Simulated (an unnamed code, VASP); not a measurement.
One calculation of Bi2Se3, two programs

```
Bi Se
1.0
     2.07150    1.19598    9.54533
    -2.07150    1.19598    9.54533
     0.00000   -2.39196    9.54533
Bi Se
2 3
Direct
  0.40080 0.40080 0.40080
  0.59920 0.59920 0.59920
  0.00000 0.00000 0.00000
  0.21170 0.21170 0.21170
  0.78830 0.78830 0.78830
```

Alike in both runs: task single point; functional PBEsol; k mesh 6 × 6 × 6; no spin polarisation.

|  | VASP | unnamed code |
| --- | --- | --- |
| version | VASP 6.6.1 | unnamed code |
| potentials or method | VASP PAW PBE potentials, release 64 (Bi_d, Se), cutoff 520 eV | plane waves, PAW |
| occupations | gaussian, width 0.01 eV | fixed |
| valence electrons in the cell | 48 | 78 |

```tsv
	VASP	unnamed code	unnamed code less VASP
pressure (GPa)	-0.3	-0.3	-0.05
```

VASP's potentials were made for PBE, not for PBEsol. VASP's potentials hold 48 valence electrons a cell and the unnamed code's 78, so a difference there can come from the potentials and not from the codes.

Neither program's run includes spin-orbit coupling.
